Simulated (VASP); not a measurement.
Input of a VASP 6.6.1 run:

File INCAR:

```
SYSTEM = Li4GeN2
ALGO = Normal
EDIFF = 1E-6
ENCUT = 750
GGA = PE
GGA_COMPAT = .False.
ISIF = 2
ISMEAR = 0
LASPH = .True.
LCHARG = .True.
LELF = .True.
LREAL = .False.
LVHAR = .True.
LWAVE = .False.
NBANDS = 27
NELM = 120
PREC = Accurate
SIGMA = 0.15
```

The input KPOINTS:

```
k-points
0
Gamma
  3 3 3
  0 0 0
```

POSCAR

```
Li4GeN2
1.0
   -3.9172904236      3.9172904236      1.7794946645
    3.9172904236     -3.9172904236      1.7794946645
    3.9172904236      3.9172904236     -1.7794946645
Li Ge N
4 1 2
Direct
    0.5206471312      0.7954896993      0.2748425681
    0.5206471312      0.2458045631      0.7251574319
    0.7954896993      0.5206471312      0.2748425681
    0.2458045631      0.5206471312      0.7251574319
    0.0215269374      0.0215269374      0.0000000000
    0.7712361889      0.2712361889      0.5000000000
    0.2712361889      0.7712361889      0.5000000000
```

Potentials or basis: VASP PAW PBE potentials, release 64 (Li_sv, Ge_d, N).

The run is started by

```console
$ cat potpaw_PBE.64/Li_sv/POTCAR potpaw_PBE.64/Ge_d/POTCAR potpaw_PBE.64/N/POTCAR > POTCAR
$ mpirun -np 1 vasp_std > vasp.out
```

(1) Estimate the largest force.

(2) Estimate the pressure.

(3) What does it give for the band gap on the k mesh?

Answers

(1) 0.053 eV/Å.

(2) -0.2 GPa.

(3) zero (bands 18 and 19 overlap by 1.54 eV).

Caveat: the k points lie up to 0.65 Å⁻¹ apart, too coarse for converged energies and pressures of a metal.

Time and hardware: the PBE single point behind this (7 atoms in its input) took 65 s on one MPI rank of Intel Xeon (Emerald Rapids). The host was shared, so the time is rough.
